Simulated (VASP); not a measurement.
Wanted: the native input for a VASP 6.6.1 run.

* Task: single point
* Functional: PBE
* Potentials or basis: VASP PAW PBE potentials, release 64 (Li_sv)
* Cutoff: 520 eV
* k mesh: 12 × 12 × 14
* Occupations: gaussian, width 0.1 eV
* Spin: no spin polarisation
* Dipole correction: no
* Further INCAR settings: ALGO = Normal; EDIFF = 1e-07; NBANDS = 12

The structure of Li lies in POSCAR:

```
Li
1.0
    4.7187890405      0.0000000000      0.0000000000
   -2.3593945202      4.0865911842      0.0000000000
    0.0000000000      0.0000000000      2.7730763053
Li
3
Direct
    0.0000000000      0.0000000000      0.0000000000
    0.6666666667      0.3333333333      0.5000000000
    0.3333333333      0.6666666667      0.5000000000
```

This isn't the form of Li at room conditions, which is bcc.

These files were run (other wordings do the same):

INCAR

```
SYSTEM = Li
  PREC = Accurate
  ENCUT = 520
  EDIFF = 1E-7
  ISMEAR = 0
  SIGMA = 0.1
  LREAL = .False.
  LASPH = .True.
  NELM = 80
  ALGO = Normal
  ISIF = 2
  LWAVE = .False.
  LCHARG = .False.
  GGA = PE
  NBANDS = 12
```

KPOINTS

```
Automatic mesh
0
Gamma
  12 12 14
  0 0 0
```

Potentials or basis: VASP PAW PBE potentials, release 64 (Li_sv).

Launch:

```console
$ cat potpaw_PBE.64/Li_sv/POTCAR > POTCAR
$ mpirun -np 1 vasp_std > vasp.out
```

Results of the run:

```json
{
 "Band gap on the k mesh": "zero (an odd number of electrons rules out a gap without spin polarisation)"
}
```

Wall time 52 s on 1 thread of Intel(R) Xeon(R) Platinum 8488C (Sapphire Rapids), on a shared host, peak memory 0.21 GiB.
